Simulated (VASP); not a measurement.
# Tl3S (I4/mmm) in VASP: single point with PBE

Aim: the single point of Tl3S with PBE.

Program: VASP 6.6.1. These are calculated values, not measurements. Logs are shortened: lines on timing, memory, paths and dates and some standing lists are left out, and cuts for length are marked.

### Step 1. The cell of the first run

It takes space group I4/mmm (No. 139, tetragonal). Conventional cell: a = 4.702 Å, b = 4.702 Å, c = 10.286 Å, α = 90.00°, β = 90.00°, γ = 90.00°. Tl (site symmetry 4/mmm) has 4 S at 3.32 Å and 8 Tl at 3.48 Å within 4.4 Å. Within 4.4 Å of Tl (site symmetry -4m2) lie 8 Tl at 3.32 to 3.48 Å and 4 S at 3.48 Å. Within 4.4 Å of S (site symmetry 4/mmm) lie 12 Tl at 3.32 to 3.48 Å.

### Step 2. Single point, PBE

The input, INCAR:

```
PREC = Accurate ; ENCUT = 500
EDIFF = 1E-6 ; ISMEAR = -1
SIGMA = 0.05 ; LREAL = F
LASPH = T ; NELM = 120
ALGO = Normal ; ISIF = 2
LWAVE = F ; LCHARG = F
GGA = PE ; NBANDS = 30
GGA_COMPAT = F
```

The input, KPOINTS:

```
Automatic mesh
0
Gamma
  5 5 5
```

The input, POSCAR:

```
Tl3S
1.0
   -2.3509700000      2.3509700000      5.1428010000
    2.3509700000     -2.3509700000      5.1428010000
    2.3509700000      2.3509700000     -5.1428010000
Tl S
3 1
Direct
    0.5000000000      0.5000000000      0.0000000000
    0.2500000000      0.7500000000      0.5000000000
    0.7500000000      0.2500000000      0.5000000000
    0.0000000000      0.0000000000      0.0000000000
```

Potentials or basis: VASP PAW PBE potentials, release 64 (Tl_d, S).

Launch:

```
cat potpaw_PBE.64/Tl_d/POTCAR potpaw_PBE.64/S/POTCAR > POTCAR
mpirun -np 1 vasp_std > vasp.out
```

OUTCAR:

```text
PREC = Accurate
   ENCUT = 500
   EDIFF = 1E-6
   ISMEAR = -1
   LREAL = F
   LASPH = T
   NELM = 120
   ISIF = 2
   GGA = PE

 ion  position               nearest neighbor table
   1  0.500  0.500  0.000-   4 3.32   4 3.32   4 3.32   4 3.32   2 3.48   2 3.48   3 3.48   3 3.48
                             3 3.48   2 3.48   3 3.48   2 3.48
   2  0.250  0.750  0.500-   3 3.32   3 3.32   3 3.32   3 3.32   1 3.48   1 3.48   1 3.48   1 3.48

   3  0.750  0.250  0.500-   2 3.32   2 3.32   2 3.32   2 3.32   1 3.48   1 3.48   1 3.48   1 3.48

   4  0.000  0.000  0.000-   1 3.32   1 3.32   1 3.32   1 3.32

  LATTYP: Found a body centered tetragonal cell.
 ALAT       =     4.7019400000
 C/A-ratio  =     2.1875230224

  Lattice vectors:

 A1 = (  -2.3509700000,   2.3509700000,   5.1428010000)
 A2 = (   2.3509700000,  -2.3509700000,   5.1428010000)
 A3 = (   2.3509700000,   2.3509700000,  -5.1428010000)

Analysis of symmetry for initial positions (statically):
=====================================================================
 Subroutine PRICEL returns:
 Original cell was already a primitive cell.

 Routine SETGRP: Setting up the symmetry group for a
 body centered tetragonal supercell.

 Subroutine GETGRP returns: Found 16 space group operations
 (whereof 16 operations were pure point group operations)
 out of a pool of 16 trial point group operations.

The static configuration has the point symmetry D_4h.

Analysis of symmetry for dynamics (positions and initial velocities):
=====================================================================
 Subroutine PRICEL returns:
 Original cell was already a primitive cell.

 Routine SETGRP: Setting up the symmetry group for a
 body centered tetragonal supercell.

 Subroutine GETGRP returns: Found 16 space group operations
 (whereof 16 operations were pure point group operations)
 out of a pool of 16 trial point group operations.

The dynamic configuration has the point symmetry D_4h.

 Subroutine INISYM returns: Found 16 space group operations
 (whereof 16 operations are pure point group operations),
 and found     1 'primitive' translations

----------------------------------------------------------------------------------------

                                     Primitive cell

[... 83 lines left out ...]
   LSORBIT =      F    spin-orbit coupling
   LASPH  =      T    aspherical Exc in radial PAW
   ENCUT  =  500.0 eV  36.75 Ry    6.06 a.u.  11.17 11.17 11.17*2*pi/ulx,y,z
   NELM   =    120;   NELMIN=  2; NELMDL= -5     # of ELM steps
   EDIFF  = 0.1E-05   stopping-criterion for ELM
   LREAL  =      F    real-space projection
   EDIFFG = 0.1E-04   stopping-criterion for IOM
   NSW    =      0    number of steps for IOM
   IBRION =     -1    ionic relax: 0-MD 1-quasi-New 2-CG
   NFREE  =      0    steps in history (QN), initial steepest desc. (CG)
   ISIF   =      2    stress and relaxation
   ISYM   =      2    0-nonsym 1-usesym 2-fastsym
   POTIM  = 0.5000    time-step for ionic-motion
   TEBEG  =    0.0;   TEEND  =   0.0 temperature during run
   PSTRESS=    0.0 pullay stress
   NELECT =      45.0000    total number of electrons
   NUPDOWN=      -1.0000    fix difference up-down
   EMIN   =  10.00;   EMAX   =-10.00  energy-range for DOS
   EFERMI =   0.00;   METHOD = LEGACY
   ISMEAR =    -1;   SIGMA  =   0.05  broadening in eV -4-tet -1-fermi 0-gaus
   EFERMI_NEDOS =   21; number of points for ismear=-14 and -15
   IALGO  =     38    algorithm
   IMIX   =      4    mixing-type and parameters
     AMIX     =   0.40;   BMIX     =  1.00
     AMIX_MAG =   1.60;   BMIX_MAG =  1.00
  volume/ion in A,a.u.               =      28.42       191.82
  Fermi-wavevector in a.u.,A,eV,Ry     =   1.201972  2.271398 19.656838  1.444737
  Thomas-Fermi vector in A             =   2.337766
   LORBIT       =      0    0 simple, 1 ext, 2 COOP (PROOUT), +10 PAW based schemes
   GGA     = PE    functional components
   LHFCALC =     F    Hartree Fock is set to
   AEXX    =    0.0000 exact exchange contribution
   IVDW    =     0    specifies the selected vdW correction
   LEPSILON=     F    determine dielectric tensor
   LRPA    =     F    only Hartree local field effects (RPA)
 non-spin polarized calculation
  energy-cutoff  :      500.00
  volume of cell :      113.70
 maximum number of plane-waves:      2910
 NGX is ok and might be reduce to    48

 number of electron      44.9999998 magnetization

 Free energy of the ion-electron system (eV)
  ---------------------------------------------------
  ext. energy  EPLUGINS =         0.00000000
  ---------------------------------------------------
  free energy    TOTEN  =       -11.22169254 eV

  energy without entropy =      -11.20671934  energy(sigma->0) =      -11.21420594

 E-fermi :   5.4897     XC(G=0):  -9.7451

 val. band max:        5.4528373953   @ k =  -0.4000  -0.4000   0.2000
 cond. band min:       5.5234196334   @ k =   0.4000  -0.0000   0.0000
 fundamental gap:      0.0705822381
 Fermi energy:         5.4896857004

 k-point     1 :       0.0000    0.0000    0.0000
  band No.  band energies     occupation
      1      -6.5965      2.00000
      2      -6.5950      2.00000
      3      -6.3926      2.00000
      4      -6.2826      2.00000
      5      -6.1868      2.00000
      6      -6.1868      2.00000
[... 583 lines left out ...]
     29      10.7622      0.00000
     30      12.3087      0.00000

------------------------ aborting loop because EDIFF is reached ----------------------------------------

  FORCE on cell =-STRESS in cart. coord.  units (eV):
  Direction    XX          YY          ZZ          XY          YZ          ZX
  --------------------------------------------------------------------------------------
  -------------------------------------------------------------------------------------
  Total       -0.0742934     -0.0742934     -0.0856580      0.0000000      0.0000000      0.0000000
  in kB       -1.0469037     -1.0469037     -1.2070480      0.0000000      0.0000000      0.0000000
  external PRESSURE =      -1.1002851 kB  Pullay stress =       0.0000000 kB

 VOLUME and BASIS-vectors are now :
 -----------------------------------------------------------------------------
  energy-cutoff  :      500.00
  volume of cell :      113.70
      direct lattice vectors                 reciprocal lattice vectors
    -2.350970000  2.350970000  5.142801000     0.000000000  0.212678171  0.097223284
     2.350970000 -2.350970000  5.142801000     0.212678171  0.000000000  0.097223284
     2.350970000  2.350970000 -5.142801000     0.212678171  0.212678171  0.000000000

 POSITION                                       TOTAL-FORCE (eV/Angst)
 -----------------------------------------------------------------------------------
      0.00000      0.00000      5.14280         0.000000     -0.000000      0.000000
      2.35097      0.00000      2.57140        -0.000000      0.000000     -0.000000
      0.00000      2.35097      2.57140         0.000000      0.000000     -0.000000
      0.00000      0.00000      0.00000         0.000000     -0.000000      0.000000
 -----------------------------------------------------------------------------------
    total drift:                                0.000000     -0.000000      0.000000

  FREE ENERGIE OF THE ION-ELECTRON SYSTEM (eV)
  ---------------------------------------------------
  free  energy   TOTEN  =       -11.2216925389 eV

  energy  without entropy=      -11.2067193357  energy(sigma->0) =      -11.21420594
```

OSZICAR:

```text
N       E                     dE             d eps       ncg     rms          rms(c)
DAV:   1     0.238128697834E+03    0.23813E+03   -0.22338E+04  1088   0.131E+03
DAV:   2    -0.328398715728E+01   -0.24141E+03   -0.23342E+03  1194   0.300E+02
DAV:   3    -0.120572219330E+02   -0.87732E+01   -0.86754E+01  1250   0.448E+01
DAV:   4    -0.121552912164E+02   -0.98069E-01   -0.98042E-01  1158   0.490E+00
DAV:   5    -0.121566008391E+02   -0.13096E-02   -0.13096E-02  1272   0.623E-01    0.514E+00
DAV:   6    -0.112281221690E+02    0.92848E+00   -0.33015E+00  1192   0.639E+00    0.397E+00
DAV:   7    -0.112305850326E+02   -0.24629E-02   -0.24719E-01  1098   0.186E+00    0.244E+00
DAV:   8    -0.112223724317E+02    0.82126E-02   -0.34791E-02  1176   0.909E-01    0.464E-01
DAV:   9    -0.112215483665E+02    0.82407E-03   -0.66768E-03  1202   0.321E-01    0.257E-01
DAV:  10    -0.112218903327E+02   -0.34197E-03   -0.23832E-03  1204   0.272E-01    0.136E-01
DAV:  11    -0.112216925250E+02    0.19781E-03   -0.57685E-04  1256   0.126E-01    0.281E-02
DAV:  12    -0.112216931054E+02   -0.58040E-06   -0.67410E-05  1134   0.520E-02    0.170E-02
DAV:  13    -0.112216925389E+02    0.56642E-06   -0.23577E-06   996   0.935E-03
   1 F= -.11221693E+02 E0= -.11214206E+02  d E =-.149732E-01
```

stdout:

```text
POSCAR found type information on POSCAR TlS
 POSCAR found :  2 types and       4 ions
 scaLAPACK will be used
 LDA part: xc-table for (Slater+PW92), standard interpolation
 POSCAR, INCAR and KPOINTS ok, starting setup
 FFT: planning ... GRIDC
 FFT: planning ... GRID_SOFT
 FFT: planning ... GRID
 WAVECAR not read
 entering main loop
```

Wall time 1.9 min (1 thread of Intel Xeon (Emerald Rapids), shared host); peak memory 0.33 GiB.

What came out:

| Item | Value |
| --- | --- |
| Free energy | -11.2217 eV |
| Pressure | -0.1 GPa |
| Band gap on the k mesh | zero (an odd number of electrons rules out a gap without spin polarisation) |

Caveat: spin-orbit coupling is left out, which moves the levels of the heavy elements.

The gap in the log of VASP goes by the Fermi energy; the results here count the filled bands.